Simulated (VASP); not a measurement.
# Pb (P6_3/mmc) in VASP: relaxation of cell and atoms with PBE

Aim: the relaxation of cell and atoms of Pb with PBE.

Everything below comes from runs of VASP 6.6.1. Logs are shortened: lines on timing, memory, paths and dates and some standing lists are left out, and cuts for length are marked.

### 1 The cell of the first run

Symmetry: P6_3/mmc, No. 194, hexagonal system. The conventional cell has a = 3.566 Å, b = 3.566 Å, c = 11.590 Å, α = 90.00°, β = 90.00°, γ = 120.00°. Pb (site symmetry -3m) has 12 Pb at 3.55 to 3.57 Å within 4.7 Å. Pb (site symmetry -6m2) has 12 Pb at 3.55 to 3.57 Å within 4.7 Å.

This isn't the form of Pb at room conditions, which is fcc.

### 2 Relaxation of cell and atoms, PBE

INCAR reads:

```
  PREC = Accurate
  ENCUT = 600
  EDIFF = 1E-6
  ISMEAR = -1
  SIGMA = 0.1
  LREAL = False
  LASPH = True
  NELM = 80
  ALGO = Normal
  ISIF = 3
  LWAVE = False
  LCHARG = False
  GGA = PE
  IBRION = 2
  NSW = 60
  EDIFFG = -0.005
```

KPOINTS reads:

```
regular mesh
0
Gamma
  10 10 3
```

POSCAR reads:

```
Pb
1.0
    3.5662277887      0.0000000000      0.0000000000
   -1.7831138944      3.0884438607      0.0000000000
    0.0000000000      0.0000000000     11.5902403133
Pb
4
Direct
    0.0000000000      0.0000000000      0.0000000000
    0.0000000000      0.0000000000      0.5000000000
    0.3333333333      0.6666666667      0.2500000000
    0.6666666667      0.3333333333      0.7500000000
```

Potentials or basis: VASP PAW PBE potentials, release 64 (Pb_d).

The run is started by

```
cat potpaw_PBE.64/Pb_d/POTCAR > POTCAR
mpirun -np 1 vasp_std > vasp.out
```

OUTCAR:

```text
PREC = Accurate
   ENCUT = 600
   EDIFF = 1E-6
   ISMEAR = -1
   LREAL = False
   LASPH = True
   NELM = 80
   ISIF = 3
   GGA = PE
   IBRION = 2
   NSW = 60
   EDIFFG = -0.005

 ion  position               nearest neighbor table
   1  0.000  0.000  0.000-   3 3.55   4 3.55   4 3.55   3 3.55   4 3.55   3 3.55
   2  0.000  0.000  0.500-   3 3.55   4 3.55   4 3.55   3 3.55   4 3.55   3 3.55
   3  0.333  0.667  0.250-   1 3.55   2 3.55   1 3.55   2 3.55   1 3.55   2 3.55
   4  0.667  0.333  0.750-   1 3.55   2 3.55   1 3.55   2 3.55   1 3.55   2 3.55

  LATTYP: Found a hexagonal cell.
 ALAT       =     3.5662277887
 C/A-ratio  =     3.2500000000

  Lattice vectors:

 A1 = (   3.5662277887,   0.0000000000,   0.0000000000)
 A2 = (  -1.7831138944,   3.0884438607,   0.0000000000)
 A3 = (   0.0000000000,   0.0000000000,  11.5902403133)

Analysis of symmetry for initial positions (statically):
=====================================================================
 Subroutine PRICEL returns:
 Original cell was already a primitive cell.

 Routine SETGRP: Setting up the symmetry group for a
 hexagonal supercell.

 Subroutine GETGRP returns: Found 24 space group operations
 (whereof 12 operations were pure point group operations)
 out of a pool of 24 trial point group operations.

The static configuration has the point symmetry D_3d.
 The point group associated with its full space group is D_6h.

Analysis of symmetry for dynamics (positions and initial velocities):
=====================================================================
 Subroutine PRICEL returns:
 Original cell was already a primitive cell.

 Routine SETGRP: Setting up the symmetry group for a
 hexagonal supercell.

 Subroutine GETGRP returns: Found 24 space group operations
 (whereof 12 operations were pure point group operations)
 out of a pool of 24 trial point group operations.

The dynamic configuration has the point symmetry D_3d.
 The point group associated with its full space group is D_6h.

 Subroutine INISYM returns: Found 24 space group operations
 (whereof 12 operations are pure point group operations),
 and found     1 'primitive' translations

----------------------------------------------------------------------------------------

                                     Primitive cell

  volume of cell :     127.6560

  direct lattice vectors                    reciprocal lattice vectors
[... 97 lines left out ...]
   ISIF   =      3    stress and relaxation
   ISYM   =      2    0-nonsym 1-usesym 2-fastsym
   POTIM  = 0.5000    time-step for ionic-motion
   TEBEG  =    0.0;   TEEND  =   0.0 temperature during run
   PSTRESS=    0.0 pullay stress
   NELECT =      56.0000    total number of electrons
   NUPDOWN=      -1.0000    fix difference up-down
   EMIN   =  10.00;   EMAX   =-10.00  energy-range for DOS
   EFERMI =   0.00;   METHOD = LEGACY
   ISMEAR =    -1;   SIGMA  =   0.10  broadening in eV -4-tet -1-fermi 0-gaus
   EFERMI_NEDOS =   21; number of points for ismear=-14 and -15
   IALGO  =     38    algorithm
   IMIX   =      4    mixing-type and parameters
     AMIX     =   0.40;   BMIX     =  1.00
     AMIX_MAG =   1.60;   BMIX_MAG =  1.00
  volume/ion in A,a.u.               =      31.91       215.37
  Fermi-wavevector in a.u.,A,eV,Ry     =   1.243914  2.350657 21.052602  1.547323
  Thomas-Fermi vector in A             =   2.378204
   LORBIT       =      0    0 simple, 1 ext, 2 COOP (PROOUT), +10 PAW based schemes
   GGA     = PE    functional components
   LHFCALC =     F    Hartree Fock is set to
   AEXX    =    0.0000 exact exchange contribution
   IVDW    =     0    specifies the selected vdW correction
   LEPSILON=     F    determine dielectric tensor
   LRPA    =     F    only Hartree local field effects (RPA)
 conjugate gradient relaxation of ions
 non-spin polarized calculation
  energy-cutoff  :      600.00
  volume of cell :      127.66
 maximum number of plane-waves:      4292
   NGX = 15   NGY = 15   NGZ = 47

--------------------------------------- Ionic step        1  -------------------------------------------

 number of electron      56.0000006 magnetization

 Free energy of the ion-electron system (eV)
  ---------------------------------------------------
  ext. energy  EPLUGINS =         0.00000000
  ---------------------------------------------------
  free energy    TOTEN  =       -14.24720558 eV

  energy without entropy =      -14.16070786  energy(sigma->0) =      -14.20395672

------------------------ aborting loop because EDIFF is reached ----------------------------------------

  FORCE on cell =-STRESS in cart. coord.  units (eV):
  Direction    XX          YY          ZZ          XY          YZ          ZX
  --------------------------------------------------------------------------------------
  -------------------------------------------------------------------------------------
  Total        0.0584231      0.0584231     -0.1219797     -0.0000000     -0.0000000      0.0000000
  in kB        0.7332530      0.7332530     -1.5309350     -0.0000000     -0.0000000      0.0000000
  external PRESSURE =      -0.0214763 kB  Pullay stress =       0.0000000 kB
[... 63 lines left out ...]
--------------------------------------- Ionic step        3  -------------------------------------------

 number of electron      56.0000006 magnetization

 Free energy of the ion-electron system (eV)
  ---------------------------------------------------
  ext. energy  EPLUGINS =         0.00000000
  ---------------------------------------------------
  free energy    TOTEN  =       -14.24754646 eV

  energy without entropy =      -14.16080259  energy(sigma->0) =      -14.20417452

 E-fermi :   6.7105     XC(G=0):  -9.9444

 val. band max:        6.6913117896   @ k =   0.2000   0.1000   0.0000
 cond. band min:       6.7168302425   @ k =   0.3000   0.2000   0.3333
 fundamental gap:      0.0255184528
 Fermi energy:         6.7105165573

 k-point     1 :       0.0000    0.0000    0.0000
  band No.  band energies     occupation
      1     -10.3415      2.00000
      2     -10.3288      2.00000
      3     -10.3185      2.00000
      4     -10.3177      2.00000
      5     -10.3177      2.00000
      6     -10.3164      2.00000
[... 853 lines left out ...]
     32       8.6489      0.00000
     33       9.2191      0.00000

 [... further k-points ...]

------------------------ aborting loop because EDIFF is reached ----------------------------------------

  FORCE on cell =-STRESS in cart. coord.  units (eV):
  Direction    XX          YY          ZZ          XY          YZ          ZX
  --------------------------------------------------------------------------------------
  -------------------------------------------------------------------------------------
  Total        0.0166748      0.0166748      0.0184445     -0.0000000      0.0000000      0.0000000
  in kB        0.2093204      0.2093204      0.2315355     -0.0000000      0.0000000      0.0000000
  external PRESSURE =       0.2167254 kB  Pullay stress =       0.0000000 kB
[... 19 lines left out ...]
  FREE ENERGIE OF THE ION-ELECTRON SYSTEM (eV)
  ---------------------------------------------------
  free  energy   TOTEN  =       -14.2475464613 eV

  energy  without entropy=      -14.1608025885  energy(sigma->0) =      -14.20417452

 reached required accuracy - stopping structural energy minimisation
```

CONTCAR:

```text
Pb
   1.00000000000000
     3.5733057931420991   -0.0000000000001145    0.0000000000000000
    -1.7866528966212480    3.0945735923550370   -0.0000000000000000
     0.0000000000000000   -0.0000000000000000   11.5422120266632628
  Pb
     4
Direct
     0.0000000000000000    0.0000000000000000    0.0000000000000000
     0.0000000000000000    0.0000000000000000    0.5000000000000000
     0.3333333332999970    0.6666666667000030    0.2500000000000000
     0.6666666667000030    0.3333333332999970    0.7500000000000000

  0.00000000E+00  0.00000000E+00  0.00000000E+00
  0.00000000E+00  0.00000000E+00  0.00000000E+00
  0.00000000E+00  0.00000000E+00  0.00000000E+00
  0.00000000E+00  0.00000000E+00  0.00000000E+00
```

It took 1.9 min on 1 thread of Intel Xeon 6975P-C (Granite Rapids), shared host; peak memory 0.31 GiB.

Results:

```yaml
Free_energy: -14.2475 eV
Relaxed_volume: 31.91 Å³/atom
Relaxed_cell: a = 3.573 Å, b = 3.573 Å, c = 11.542 Å, α = 90.00°, β = 90.00°, γ = 120.00°
Space_group_after_relaxing_to_0.1_Å: P6_3/mmc (No. 194)
Energy_gained_by_relaxing: 0.1 meV/atom
Ionic_steps: 3
Pressure_after_relaxing: 0.0 GPa
Band_gap_on_the_k_mesh: zero (bands 28 and 29 overlap by 6.66 eV)
```

Step by step:
| step | energy change (eV) | largest force (eV/Å) | pressure (GPa) | volume (Å³) |
| --- | --- | --- | --- | --- |
| 1 | 0.0000 | 0.0000 | 0.00 | 127.66 |
| 2 | -0.0002 | 0.0000 | 0.01 | 127.65 |
| 3 | -0.0003 | 0.0000 | 0.02 | 127.63 |

Final structure:
```
Pb
1.0
     3.57331    0.00000    0.00000
    -1.78665    3.09457    0.00000
     0.00000    0.00000   11.54221
Pb
4
Direct
  0.00000 0.00000 0.00000
  0.00000 0.00000 0.50000
  0.33333 0.66667 0.25000
  0.66667 0.33333 0.75000
```

Caveat: spin-orbit coupling is left out, which moves the levels of the heavy elements.

The gap in the log of VASP goes by the Fermi energy; the results here count the filled bands.